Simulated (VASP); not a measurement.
# MgZn2O3 (P-3m1) in VASP: a series of runs

The runs below take MgZn2O3 through single point, with PBEsol+U.

All numbers are computed with VASP 6.6.1; they aren't measurements. Logs are shortened: lines on timing, memory, paths and dates and some standing lists are left out, and cuts for length are marked.

## (1) The cell of the first run

The structure is trigonal, space group P-3m1 (No. 164). The conventional cell has a = 3.053 Å, b = 3.053 Å, c = 7.452 Å, α = 90.00°, β = 90.00°, γ = 120.00°. Mg (site symmetry -3m) has 6 O at 2.13 Å within 2.8 Å. Within 2.9 Å of Zn (site symmetry 3m) lie 6 O at 2.16 to 2.17 Å. O (site symmetry 3m) has 3 Mg at 2.13 Å and 3 Zn at 2.17 Å within 2.8 Å. Within 2.9 Å of O (site symmetry -3m) lie 6 Zn at 2.16 Å.

## (2) Single point, PBEsol+U

Contents of INCAR:

```
PREC = Accurate
ENCUT = 600
EDIFF = 1E-6
ISMEAR = -1
SIGMA = 0.2
LREAL = F
LASPH = T
NELM = 200
ALGO = Normal
ISIF = 2
LWAVE = F
LCHARG = F
LDAU = T
LDAUTYPE = 2
LDAUL = -1 2 -1
LDAUU = 0 6 0
LDAUJ = 0 0 0
LDAUPRINT = 1
GGA = PS
NBANDS = 31
GGA_COMPAT = F
```

Contents of KPOINTS:

```
regular mesh
0
Gamma
  4 4 2
```

Contents of POSCAR:

```
MgZn2O3
1.0
    3.0525990000      0.0000000000      0.0000000000
   -1.5262995000      2.6436282816      0.0000000000
    0.0000000000      0.0000000000      7.4520430000
Mg Zn O
1 2 3
Direct
    0.0000000000      0.0000000000      0.0000000000
    0.3333333333      0.6666666667      0.6684200000
    0.6666666667      0.3333333333      0.3315800000
    0.3333333333      0.6666666667      0.1607000000
    0.6666666667      0.3333333333      0.8393000000
    0.0000000000      0.0000000000      0.5000000000
```

Potentials or basis: VASP PAW PBE potentials, release 64 (Mg, Zn, O).

Started as:

```
$ cat potpaw_PBE.64/Mg/POTCAR potpaw_PBE.64/Zn/POTCAR potpaw_PBE.64/O/POTCAR > POTCAR
$ mpirun -np 1 vasp_std > vasp.out
```

OUTCAR:

```text
PREC = Accurate
   ENCUT = 600
   EDIFF = 1E-6
   ISMEAR = -1
   LREAL = F
   LASPH = T
   NELM = 200
   ISIF = 2
   GGA = PS

 ion  position               nearest neighbor table
   1  0.000  0.000  0.000-   4 2.13   5 2.13   5 2.13   4 2.13   5 2.13   4 2.13   2 3.04   3 3.04
                             2 3.04   3 3.04   3 3.04   2 3.04
   2  0.333  0.667  0.668-   6 2.16   6 2.16   6 2.16   5 2.17   5 2.17   5 2.17   1 3.04   1 3.04
                             1 3.04
   3  0.667  0.333  0.332-   6 2.16   6 2.16   6 2.16   4 2.17   4 2.17   4 2.17   1 3.04   1 3.04
                             1 3.04
   4  0.333  0.667  0.161-   1 2.13   1 2.13   1 2.13   3 2.17   3 2.17   3 2.17
   5  0.667  0.333  0.839-   1 2.13   1 2.13   1 2.13   2 2.17   2 2.17   2 2.17
   6  0.000  0.000  0.500-   2 2.16   3 2.16   3 2.16   2 2.16   3 2.16   2 2.16

  LATTYP: Found a hexagonal cell.
 ALAT       =     3.0525990000
 C/A-ratio  =     2.4412125536

  Lattice vectors:

 A1 = (   3.0525990000,   0.0000000000,   0.0000000000)
 A2 = (  -1.5262995000,   2.6436282816,   0.0000000000)
 A3 = (   0.0000000000,   0.0000000000,   7.4520430000)

Analysis of symmetry for initial positions (statically):
=====================================================================
 Subroutine PRICEL returns:
 Original cell was already a primitive cell.

 Routine SETGRP: Setting up the symmetry group for a
 hexagonal supercell.

 Subroutine GETGRP returns: Found 12 space group operations
 (whereof 12 operations were pure point group operations)
 out of a pool of 24 trial point group operations.

The static configuration has the point symmetry D_3d.

Analysis of symmetry for dynamics (positions and initial velocities):
=====================================================================
 Subroutine PRICEL returns:
 Original cell was already a primitive cell.

 Routine SETGRP: Setting up the symmetry group for a
 hexagonal supercell.

 Subroutine GETGRP returns: Found 12 space group operations
 (whereof 12 operations were pure point group operations)
 out of a pool of 24 trial point group operations.

The dynamic configuration has the point symmetry D_3d.

 Subroutine INISYM returns: Found 12 space group operations
 (whereof 12 operations are pure point group operations),
 and found     1 'primitive' translations

----------------------------------------------------------------------------------------

                                     Primitive cell

  volume of cell :      60.1375

  direct lattice vectors                    reciprocal lattice vectors
     3.052599000  0.000000000  0.000000000     0.327589703  0.189134003  0.000000000
    -1.526299500  2.643628282  0.000000000     0.000000000  0.378268006  0.000000000
     0.000000000  0.000000000  7.452043000     0.000000000  0.000000000  0.134191389

  length of vectors
     3.052599000  3.052599000  7.452043000     0.378268007  0.378268006  0.134191389

  position of ions in fractional coordinates (direct lattice)
     0.000000000  0.000000000  0.000000000
     0.333333333  0.666666667  0.668420000
     0.666666667  0.333333333  0.331580000
     0.333333333  0.666666667  0.160700000
     0.666666667  0.333333333  0.839300000
     0.000000000  0.000000000  0.500000000

  ion indices of the primitive-cell ions
[... 94 lines left out ...]
   IVDW    =     0    specifies the selected vdW correction
   LEPSILON=     F    determine dielectric tensor
   LRPA    =     F    only Hartree local field effects (RPA)
 non-spin polarized calculation
  energy-cutoff  :      600.00
  volume of cell :       60.14
 maximum number of plane-waves:      2036
   NGX = 13   NGY = 13   NGZ = 29

atom =   2  type =  2  l = 2

 onsite density matrix

spin component  1

  1.0005 -0.0000  0.0000 -0.0152 -0.0000
 -0.0000  1.0118 -0.0000 -0.0000 -0.0152
  0.0000 -0.0000  0.9900  0.0000  0.0000
 -0.0152 -0.0000  0.0000  1.0118  0.0000
 -0.0000 -0.0152  0.0000  0.0000  1.0005

spin component  2

  1.0005 -0.0000  0.0000 -0.0152 -0.0000
 -0.0000  1.0118 -0.0000 -0.0000 -0.0152
  0.0000 -0.0000  0.9900  0.0000  0.0000
 -0.0152 -0.0000  0.0000  1.0118  0.0000
 -0.0000 -0.0152  0.0000  0.0000  1.0005

 occupancies and eigenvectors

  o =  0.9900  v =  0.8210  0.0000 -0.0000  0.5709  0.0000  0.0000  0.0000  0.0000  0.0000  0.0000      0.0000  0.0000  0.0000  0.0000  0.0000  0.0000  0.0000  0.0000  0.0000  0.0000
  o =  0.9900  v =  0.0000  0.0000  0.0000  0.0000  0.0000  0.8210  0.0000 -0.0000  0.5709  0.0000      0.0000  0.0000  0.0000  0.0000  0.0000  0.0000  0.0000  0.0000  0.0000  0.0000
  o =  0.9900  v =  0.0000 -0.5709  0.0000  0.0000 -0.8210  0.0000  0.0000  0.0000  0.0000  0.0000      0.0000  0.0000  0.0000  0.0000  0.0000  0.0000  0.0000  0.0000  0.0000  0.0000
  o =  0.9900  v =  0.0000  0.0000  0.0000  0.0000  0.0000  0.0000 -0.5709  0.0000  0.0000 -0.8210      0.0000  0.0000  0.0000  0.0000  0.0000  0.0000  0.0000  0.0000  0.0000  0.0000
  o =  0.9900  v =  0.0000  0.0000  1.0000  0.0000  0.0000  0.0000  0.0000  0.0000  0.0000  0.0000      0.0000  0.0000  0.0000  0.0000  0.0000  0.0000  0.0000  0.0000  0.0000  0.0000
  o =  0.9900  v =  0.0000  0.0000  0.0000  0.0000  0.0000  0.0000  0.0000  1.0000  0.0000  0.0000      0.0000  0.0000  0.0000  0.0000  0.0000  0.0000  0.0000  0.0000  0.0000  0.0000
  o =  1.0224  v =  0.0000  0.0000  0.0000  0.0000  0.0000 -0.5709  0.0000 -0.0000  0.8210 -0.0000      0.0000  0.0000  0.0000  0.0000  0.0000  0.0000  0.0000  0.0000  0.0000  0.0000
  o =  1.0224  v = -0.5709  0.0000 -0.0000  0.8210 -0.0000  0.0000  0.0000  0.0000  0.0000  0.0000      0.0000  0.0000  0.0000  0.0000  0.0000  0.0000  0.0000  0.0000  0.0000  0.0000
  o =  1.0224  v =  0.0000  0.8210 -0.0000 -0.0000 -0.5709  0.0000  0.0000  0.0000  0.0000  0.0000      0.0000  0.0000  0.0000  0.0000  0.0000  0.0000  0.0000  0.0000  0.0000  0.0000
  o =  1.0224  v =  0.0000  0.0000  0.0000  0.0000  0.0000  0.0000  0.8210 -0.0000 -0.0000 -0.5709      0.0000  0.0000  0.0000  0.0000  0.0000  0.0000  0.0000  0.0000  0.0000  0.0000

atom =   3  type =  2  l = 2

 onsite density matrix

spin component  1

  1.0005 -0.0000  0.0000 -0.0152 -0.0000
 -0.0000  1.0118 -0.0000 -0.0000 -0.0152
  0.0000 -0.0000  0.9900  0.0000  0.0000
 -0.0152 -0.0000  0.0000  1.0118  0.0000
 -0.0000 -0.0152  0.0000  0.0000  1.0005

spin component  2

  1.0005 -0.0000  0.0000 -0.0152 -0.0000
 -0.0000  1.0118 -0.0000 -0.0000 -0.0152
  0.0000 -0.0000  0.9900  0.0000  0.0000
 -0.0152 -0.0000  0.0000  1.0118  0.0000
 -0.0000 -0.0152  0.0000  0.0000  1.0005

 occupancies and eigenvectors

  o =  0.9900  v =  0.8210 -0.0000  0.0000  0.5709 -0.0000  0.0000  0.0000  0.0000  0.0000  0.0000      0.0000  0.0000  0.0000  0.0000  0.0000  0.0000  0.0000  0.0000  0.0000  0.0000
  o =  0.9900  v =  0.0000  0.0000  0.0000  0.0000  0.0000  0.8210 -0.0000  0.0000  0.5709 -0.0000      0.0000  0.0000  0.0000  0.0000  0.0000  0.0000  0.0000  0.0000  0.0000  0.0000
  o =  0.9900  v = -0.0000 -0.5709  0.0000 -0.0000 -0.8210  0.0000  0.0000  0.0000  0.0000  0.0000      0.0000  0.0000  0.0000  0.0000  0.0000  0.0000  0.0000  0.0000  0.0000  0.0000
  o =  0.9900  v =  0.0000  0.0000  0.0000  0.0000  0.0000 -0.0000 -0.5709  0.0000 -0.0000 -0.8210      0.0000  0.0000  0.0000  0.0000  0.0000  0.0000  0.0000  0.0000  0.0000  0.0000
  o =  0.9900  v = -0.0000 -0.0000 -1.0000 -0.0000 -0.0000  0.0000  0.0000  0.0000  0.0000  0.0000      0.0000  0.0000  0.0000  0.0000  0.0000  0.0000  0.0000  0.0000  0.0000  0.0000
  o =  0.9900  v =  0.0000  0.0000  0.0000  0.0000  0.0000 -0.0000 -0.0000 -1.0000 -0.0000 -0.0000      0.0000  0.0000  0.0000  0.0000  0.0000  0.0000  0.0000  0.0000  0.0000  0.0000
  o =  1.0224  v =  0.0000  0.0000  0.0000  0.0000  0.0000 -0.5709 -0.0000  0.0000  0.8210  0.0000      0.0000  0.0000  0.0000  0.0000  0.0000  0.0000  0.0000  0.0000  0.0000  0.0000
  o =  1.0224  v = -0.5709 -0.0000  0.0000  0.8210  0.0000  0.0000  0.0000  0.0000  0.0000  0.0000      0.0000  0.0000  0.0000  0.0000  0.0000  0.0000  0.0000  0.0000  0.0000  0.0000
  o =  1.0224  v =  0.0000 -0.8210  0.0000 -0.0000  0.5709  0.0000  0.0000  0.0000  0.0000  0.0000      0.0000  0.0000  0.0000  0.0000  0.0000  0.0000  0.0000  0.0000  0.0000  0.0000
  o =  1.0224  v =  0.0000  0.0000  0.0000  0.0000  0.0000  0.0000 -0.8210  0.0000 -0.0000  0.5709      0.0000  0.0000  0.0000  0.0000  0.0000  0.0000  0.0000  0.0000  0.0000  0.0000

 number of electron      44.0000034 magnetization

 Free energy of the ion-electron system (eV)
  ---------------------------------------------------
  ext. energy  EPLUGINS =         0.00000000
  ---------------------------------------------------
  free energy    TOTEN  =       -31.27588785 eV

  energy without entropy =      -31.27254316  energy(sigma->0) =      -31.27421550

 E-fermi :   3.2916     XC(G=0): -11.9179

 val. band max:        1.9333399414   @ k =   0.0000   0.0000   0.0000
 cond. band min:       4.0759421572   @ k =   0.0000   0.0000   0.0000
 fundamental gap:      2.1426022158
 Fermi energy:         3.2915598209

 k-point     1 :       0.0000    0.0000    0.0000
  band No.  band energies     occupation
      1     -15.4824      2.00000
      2     -14.6231      2.00000
      3     -14.5115      2.00000
      4      -5.2777      2.00000
      5      -5.2264      2.00000
      6      -5.2264      2.00000
[... 261 lines left out ...]
     30      13.5019      0.00000
     31      14.0755      0.00000

------------------------ aborting loop because EDIFF is reached ----------------------------------------

  FORCE on cell =-STRESS in cart. coord.  units (eV):
  Direction    XX          YY          ZZ          XY          YZ          ZX
  --------------------------------------------------------------------------------------
  -------------------------------------------------------------------------------------
  Total       -5.4265253     -5.4265253     -5.6025010      0.0000000      0.0000000      0.0000000
  in kB     -144.5729070   -144.5729070   -149.2612322      0.0000000      0.0000000      0.0000000
  external PRESSURE =    -146.1356821 kB  Pullay stress =       0.0000000 kB

 VOLUME and BASIS-vectors are now :
 -----------------------------------------------------------------------------
  energy-cutoff  :      600.00
  volume of cell :       60.14
      direct lattice vectors                 reciprocal lattice vectors
     3.052599000  0.000000000  0.000000000     0.327589703  0.189134003  0.000000000
    -1.526299500  2.643628282  0.000000000     0.000000000  0.378268006  0.000000000
     0.000000000  0.000000000  7.452043000     0.000000000  0.000000000  0.134191389

 POSITION                                       TOTAL-FORCE (eV/Angst)
 -----------------------------------------------------------------------------------
      0.00000      0.00000      0.00000         0.000000      0.000000      0.000000
     -0.00000      1.76242      4.98109         0.000000     -0.000000     -0.049864
      1.52630      0.88121      2.47095        -0.000000      0.000000      0.049864
     -0.00000      1.76242      1.19754        -0.000000      0.000000      0.546064
      1.52630      0.88121      6.25450         0.000000     -0.000000     -0.546064
      0.00000      0.00000      3.72602         0.000000      0.000000      0.000000
 -----------------------------------------------------------------------------------
    total drift:                                0.000000     -0.000000      0.000000

  FREE ENERGIE OF THE ION-ELECTRON SYSTEM (eV)
  ---------------------------------------------------
  free  energy   TOTEN  =       -31.2758878494 eV

  energy  without entropy=      -31.2725431551  energy(sigma->0) =      -31.27421550
```

It took 32 s on 1 thread of Intel Xeon 8481C, shared host; peak memory 0.18 GiB.

Results:

* Free energy: -31.2759 eV
* Pressure: -14.6 GPa
* Largest force: 0.546 eV/Å
* Band gap on the k mesh: 2.14 eV

Forces in eV/Å, atoms in the order of the input:
```
Mg   0.000  0.000  0.000
Zn   0.000  0.000 -0.050
Zn   0.000  0.000  0.050
O    0.000  0.000  0.546
O    0.000  0.000 -0.546
O    0.000  0.000  0.000
```

Eigenvalues of the final occupation matrices:
```csv
site,spin,trace,eigenvalues
site 2 d,1,5.01,0.99 0.99 0.99 1.02 1.02
site 2 d,2,5.01,0.99 0.99 0.99 1.02 1.02
site 3 d,1,5.01,0.99 0.99 0.99 1.02 1.02
site 3 d,2,5.01,0.99 0.99 0.99 1.02 1.02
```

Caveat: the k points lie up to 0.59 Å⁻¹ apart; the PAW data sets were made with another functional, which shifts forces and pressure a little.

(Continued in part 2 of 2.)
